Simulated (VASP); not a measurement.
# GaN in VASP: a series of runs

Runs on GaN. Level: PBE+D3(BJ). Tasks: single point.

Program: VASP 6.6.1. These are calculated values, not measurements. Logs are shortened: lines on timing, memory, paths and dates and some standing lists are left out, and cuts for length are marked.

## (1) The cell of the first run

The cell holds a slab with vacuum, 2 atoms: a = 3.028 Å, b = 3.028 Å, c = 28.000 Å, α = 90.00°, β = 90.00°, γ = 120.00°.

## (2) Single point, PBE+D3(BJ)

Contents of INCAR:

```
SYSTEM = GaN
  PREC = Accurate
  ENCUT = 520
  EDIFF = 1E-6
  ISMEAR = 0
  SIGMA = 0.02
  LREAL = .False.
  LASPH = .True.
  NELM = 120
  ALGO = Normal
  ISIF = 2
  LWAVE = .False.
  LCHARG = .True.
  LDIPOL = .True.
  IDIPOL = 3
  DIPOL = 0.5 0.5 0.500
  GGA = PE
  IVDW = 12
  LELF = .True.
  LVHAR = .True.
  LVACPOTAV = .True.
  NBANDS = 16
  GGA_COMPAT = .False.
  NELMDL = -8
```

Contents of KPOINTS:

```
Automatic mesh
0
Gamma
  12 12 1
  0 0 0
```

Contents of POSCAR:

```
GaN
1.0
    3.0280000000      0.0000000000      0.0000000000
   -1.5140000000      2.6223249227      0.0000000000
    0.0000000000      0.0000000000     28.0000000000
Ga N
1 1
Direct
    0.3333333333      0.6666666667      0.5127500000
    0.6666666667      0.3333333333      0.4872500000
```

Potentials or basis: VASP PAW PBE potentials, release 64 (Ga_d, N).

The run is started by

```console
$ cat potpaw_PBE.64/Ga_d/POTCAR potpaw_PBE.64/N/POTCAR > POTCAR
$ mpirun -np 1 vasp_std > vasp.out
```

OUTCAR:

```text
SYSTEM = GaN
   PREC = Accurate
   ENCUT = 520
   EDIFF = 1E-6
   ISMEAR = 0
   LREAL = .False.
   LASPH = .True.
   NELM = 120
   ISIF = 2
   GGA = PE
   IVDW = 12
   NELMDL = -8
 IVDW          = 12

 ion  position               nearest neighbor table
   1  0.333  0.667  0.513-   2 1.89   2 1.89   2 1.89
   2  0.667  0.333  0.487-   1 1.89   1 1.89   1 1.89

  LATTYP: Found a hexagonal cell.
 ALAT       =     3.0280000000
 C/A-ratio  =     9.2470277411

  Lattice vectors:

 A1 = (   3.0280000000,   0.0000000000,   0.0000000000)
 A2 = (  -1.5140000000,   2.6223249227,   0.0000000000)
 A3 = (   0.0000000000,   0.0000000000,  28.0000000000)

Analysis of symmetry for initial positions (statically):
=====================================================================
 Subroutine PRICEL returns:
 Original cell was already a primitive cell.

 Routine SETGRP: Setting up the symmetry group for a
 hexagonal supercell.

 Subroutine GETGRP returns: Found  6 space group operations
 (whereof  6 operations were pure point group operations)
 out of a pool of 24 trial point group operations.

The static configuration has the point symmetry C_3v.

Analysis of symmetry for dynamics (positions and initial velocities):
=====================================================================
 Subroutine PRICEL returns:
 Original cell was already a primitive cell.

 Routine SETGRP: Setting up the symmetry group for a
 hexagonal supercell.

 Subroutine GETGRP returns: Found  6 space group operations
 (whereof  6 operations were pure point group operations)
 out of a pool of 24 trial point group operations.

The dynamic configuration has the point symmetry C_3v.

 Subroutine INISYM returns: Found  6 space group operations
 (whereof  6 operations are pure point group operations),
 and found     1 'primitive' translations

----------------------------------------------------------------------------------------

                                     Primitive cell

  volume of cell :     222.3312

  direct lattice vectors                    reciprocal lattice vectors
     3.028000000  0.000000000  0.000000000     0.330250991  0.190670498  0.000000000
    -1.514000000  2.622324923  0.000000000     0.000000000  0.381340997  0.000000000
     0.000000000  0.000000000 28.000000000     0.000000000  0.000000000  0.035714286

  length of vectors
     3.028000000  3.028000000 28.000000000     0.381340997  0.381340997  0.035714286

  position of ions in fractional coordinates (direct lattice)
[... 76 lines left out ...]
   NSW    =      0    number of steps for IOM
   IBRION =     -1    ionic relax: 0-MD 1-quasi-New 2-CG
   NFREE  =      0    steps in history (QN), initial steepest desc. (CG)
   ISIF   =      2    stress and relaxation
   ISYM   =      2    0-nonsym 1-usesym 2-fastsym
   POTIM  = 0.5000    time-step for ionic-motion
   TEBEG  =    0.0;   TEEND  =   0.0 temperature during run
   PSTRESS=    0.0 pullay stress
   NELECT =      18.0000    total number of electrons
   NUPDOWN=      -1.0000    fix difference up-down
   EMIN   =  10.00;   EMAX   =-10.00  energy-range for DOS
   EFERMI =   0.00;   METHOD = LEGACY
   ISMEAR =     0;   SIGMA  =   0.02  broadening in eV -4-tet -1-fermi 0-gaus
   EFERMI_NEDOS =   21; number of points for ismear=-14 and -15
   IALGO  =     38    algorithm
   IMIX   =      4    mixing-type and parameters
     AMIX     =   0.40;   BMIX     =  1.00
     AMIX_MAG =   1.60;   BMIX_MAG =  1.00
  volume/ion in A,a.u.               =     111.17       750.18
  Fermi-wavevector in a.u.,A,eV,Ry     =   0.708216  1.338334  6.824266  0.501569
  Thomas-Fermi vector in A             =   1.794472
   LORBIT       =      0    0 simple, 1 ext, 2 COOP (PROOUT), +10 PAW based schemes
   GGA     = PE    functional components
   LHFCALC =     F    Hartree Fock is set to
   AEXX    =    0.0000 exact exchange contribution
   IVDW    =    12    specifies the selected vdW correction
   LEPSILON=     F    determine dielectric tensor
   LRPA    =     F    only Hartree local field effects (RPA)
 non-spin polarized calculation
 Gauss-broadening in eV      SIGMA  =   0.02
  energy-cutoff  :      520.00
  volume of cell :      222.33
 maximum number of plane-waves:      6035
 NGX is ok and might be reduce to    24
   NGX = 11   NGY = 11   NGZ =105

 number of electron      17.9999992 magnetization

 dipolmoment           0.000000      0.000000     -0.157480 electrons x Angstroem

 Free energy of the ion-electron system (eV)
  ---------------------------------------------------
  ext. energy  EPLUGINS =         0.00000000
  ---------------------------------------------------
  free energy    TOTEN  =       -10.28053453 eV

  energy without entropy =      -10.28053453  energy(sigma->0) =      -10.28053453

 E-fermi :  -3.6784     XC(G=0):  -1.7360

 val. band max:       -3.7618506025   @ k =   0.0000   0.0000   0.0000
 cond. band min:      -3.1567492519   @ k =   0.0000   0.0000   0.0000
 fundamental gap:      0.6051013506
 Fermi energy:        -3.6783770913

 k-point     1 :       0.0000    0.0000    0.0000
  band No.  band energies     occupation
      1     -19.4395      2.00000
      2     -17.6387      2.00000
      3     -17.6387      2.00000
      4     -17.3939      2.00000
      5     -17.3939      2.00000
      6     -17.1789      2.00000
[... 338 lines left out ...]
      3     -17.4876      2.00000
      4     -17.4536      2.00000
      5     -17.3256      2.00000
      6     -15.0167      2.00000
[... 8 lines left out ...]
     15       6.5438      0.00000
     16       6.8327      0.00000

------------------------ aborting loop because EDIFF is reached ----------------------------------------

 Edisp (eV)   -0.19779

 E8    (eV) :    -0.0840

  FORCE on cell =-STRESS in cart. coord.  units (eV):
  Direction    XX          YY          ZZ          XY          YZ          ZX
  --------------------------------------------------------------------------------------
  -------------------------------------------------------------------------------------
  Total       3.16659     3.16659    -2.06343     0.00000    -0.00000    -0.00000
  in kB      22.81932    22.81932   -14.86963     0.00000    -0.00000    -0.00000
  external pressure =       10.26 kB  Pullay stress =        0.00 kB

 VOLUME and BASIS-vectors are now :
 -----------------------------------------------------------------------------
  energy-cutoff  :      520.00
  volume of cell :      222.33
      direct lattice vectors                 reciprocal lattice vectors
     3.028000000  0.000000000  0.000000000     0.330250991  0.190670498  0.000000000
    -1.514000000  2.622324923  0.000000000     0.000000000  0.381340997  0.000000000
     0.000000000  0.000000000 28.000000000     0.000000000  0.000000000  0.035714286

 POSITION                                       TOTAL-FORCE (eV/Angst)
 -----------------------------------------------------------------------------------
     -0.00000      1.74822     14.35700        -0.000000     -0.000000     -2.883243
      1.51400      0.87411     13.64300         0.000000      0.000000      2.883243
 -----------------------------------------------------------------------------------
    total drift:                                0.000000      0.000000     -0.000689

  FREE ENERGIE OF THE ION-ELECTRON SYSTEM (eV)
  ---------------------------------------------------
  free  energy   TOTEN  =       -10.4783240097 eV

  energy  without entropy=      -10.4783240097  energy(sigma->0) =      -10.47832401

 vacuum level on the upper side and lower side of the slab        -0.742         2.848
```

OSZICAR:

```text
N       E                     dE             d eps       ncg     rms          rms(c)
DAV:   1     0.111229474494E+03    0.11123E+03   -0.78013E+03   656   0.905E+02
DAV:   2     0.487052259935E+01   -0.10636E+03   -0.97473E+02   840   0.202E+02
DAV:   3    -0.124030894008E+02   -0.17274E+02   -0.17005E+02   672   0.813E+01
[... 18 lines left out ...]
DAV:  22    -0.102805000947E+02   -0.39018E-04   -0.24869E-06   744   0.158E-02    0.112E-03
DAV:  23    -0.102805239341E+02   -0.23839E-04   -0.10876E-06   688   0.108E-02    0.627E-04
DAV:  24    -0.102805295300E+02   -0.55959E-05   -0.15540E-07   648   0.363E-03    0.780E-04
DAV:  25    -0.102805336780E+02   -0.41480E-05   -0.76768E-08   560   0.159E-03    0.471E-04
DAV:  26    -0.102805345343E+02   -0.85627E-06   -0.29225E-08   608   0.150E-03
   1 F= -.10478324E+02 E0= -.10478324E+02  d E =-.426437E-11
```

stdout:

```text
POSCAR found type information on POSCAR GaN
 POSCAR found :  2 types and       2 ions
 scaLAPACK will be used
 LDA part: xc-table for (Slater+PW92), standard interpolation
 POSCAR, INCAR and KPOINTS ok, starting setup
 FFT: planning ... GRIDC
 FFT: planning ... GRID_SOFT
 FFT: planning ... GRID
 WAVECAR not read
 entering main loop
 -----------------------------------------------------------------------------
|                                                                             |
|           W    W    AA    RRRRR   N    N  II  N    N   GGGG   !!!           |
|           W    W   A  A   R    R  NN   N  II  NN   N  G    G  !!!           |
|           W    W  A    A  R    R  N N  N  II  N N  N  G       !!!           |
|           W WW W  AAAAAA  RRRRR   N  N N  II  N  N N  G  GGG   !            |
|           WW  WW  A    A  R   R   N   NN  II  N   NN  G    G                |
|           W    W  A    A  R    R  N    N  II  N    N   GGGG   !!!           |
|                                                                             |
|     Did not find any points to average over, which means that no vacuum     |
|     field-free region was found. Please increase the size of  your cell     |
|     in the dimension of the dipole correction to obtain accurate            |
|     workfunction values.                                                    |
|                                                                             |
 -----------------------------------------------------------------------------
```

It took 1.7 min on 1 thread of Intel Xeon 8481C, shared host; peak memory 0.36 GiB.

Results:

```yaml
Free_energy: -10.4783 eV
Largest_force: 2.883 eV/Å
Band_gap_on_the_k_mesh: 0.61 eV
Dispersion_energy_per_atom: -0.099 eV
```

Forces in eV/Å, atoms in the order of the input:
```
Ga   0.000  0.000 -2.883
N    0.000  0.000  2.883
```

Levels at points of the mesh, in eV from the valence-band top:
| k point | band 7 | band 8 | band 9 | band 10 | band 11 | band 12 |
| --- | --- | --- | --- | --- | --- | --- |
| (0.00, 0.00, 0.00) | -4.71 | 0.00 | 0.00 | 0.61 | 2.94 | 3.43 |
| (0.50, 0.00, 0.00) | -6.28 | -1.65 | -1.58 | 1.77 | 4.55 | 7.76 |

Caveat: semilocal functionals underestimate gaps, and a narrow one can read as zero.

## (3) Single point, PBE+D3(BJ)

This run uses another cell than the first one.

INCAR, as its differences from that of step 2:

```diff
@@ -12,3 +12,3 @@
   LWAVE = .False.
-  LCHARG = .True.
+  LCHARG = .False.
   LDIPOL = .True.
@@ -18,5 +18,2 @@
   IVDW = 12
-  LELF = .True.
-  LVHAR = .True.
-  LVACPOTAV = .True.
   NBANDS = 16
```

KPOINTS is that of step 2.

Contents of POSCAR:

```
GaN
1.0
    3.2130000000      0.0000000000      0.0000000000
   -1.6065000000      2.7825396224      0.0000000000
    0.0000000000      0.0000000000     28.0000000000
Ga N
1 1
Direct
    0.3333333333      0.6666666667      0.5153035714
    0.6666666667      0.3333333333      0.4846964286
```

Potentials or basis: VASP PAW PBE potentials, release 64 (Ga_d, N).

The run is started by

```console
$ cat potpaw_PBE.64/Ga_d/POTCAR potpaw_PBE.64/N/POTCAR > POTCAR
$ mpirun -np 1 vasp_std > vasp.out
```

It took 2.3 min on 1 thread of Intel Xeon 8481C, shared host; peak memory 0.36 GiB.

It converged, with:

| Quantity | Value |
| --- | --- |
| Free energy | -10.0192 eV |
| Largest force | 4.254 eV/Å |
| Band gap on the k mesh | 0.52 eV |
| Dispersion energy per atom | -0.087 eV |

Forces on the atoms (eV/Å):
```
Ga   0.000  0.000 -4.254
N    0.000  0.000  4.254
```

Levels at points of the mesh, in eV from the valence-band top:
```csv
k point,band 5,band 6,band 7,band 8,band 9,band 10,band 11,band 12,band 13,band 14
"(0.00, 0.00, 0.00)",-13.79,-13.44,-4.53,0.00,0.00,0.52,2.94,3.50,4.30,5.24
"(0.50, 0.00, 0.00)",-13.66,-11.79,-5.44,-1.59,-1.17,1.23,3.87,7.03,7.67,8.17
```

Caveat: semilocal functionals underestimate gaps, and a narrow one can read as zero.
